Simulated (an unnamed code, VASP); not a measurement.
# Ga3S2 in VASP and in the unnamed code

```xyz
5
Lattice="4.8377 0.0000 0.0000 -2.4189 4.1896 0.0000 0.0000 0.0000 5.0018" Properties=species:S:1:pos:R:3 pbc="T T T"
Ga    0.0000    2.7931    2.5009
Ga    2.4189    1.3965    2.5009
Ga    0.0000    0.0000    2.5009
S     0.0000    2.7931    0.0000
S     2.4189    1.3965    0.0000
```

Alike in both runs: functional PBE; k mesh 12 × 12 × 8; occupations gaussian, width 0.1 eV; no spin polarisation.

The unnamed code relaxed the structure, and its values are those at the end. VASP's run is a single point on that final structure, the one shown.

```csv
,VASP,unnamed code
version,VASP 6.6.1,unnamed code
potentials or method,"VASP PAW PBE potentials, release 64 (Ga_d, S)","scalar-relativistic, plane waves, PAW"
plane-wave cutoff (eV),520,420
valence electrons in the cell,51,51
```

```tsv
	VASP	unnamed code	unnamed code less VASP
gap on the k mesh at the Fermi level (eV)	none	none	-
pressure (GPa)	0.0	0.0	-0.02
```

A gap of «none» marks a metal or a gap that the smearing closes. With one functional, cell and mesh, what is left measures potentials, basis and numerics.

Cost of the runs:

- unnamed code: 148 s of wall time on 1 thread of an AMD EPYC (Zen 3), started by `dft run input.yaml --threads 1 --pin off --max-ram 2560MiB --backend cpu --events-out ev --progress --plain --runs-dir out`.

Each time is that of a single run on a host shared with other jobs, which can slow it. The unnamed code's time covers its whole relaxation, of 4 steps. The unnamed code was a development build.
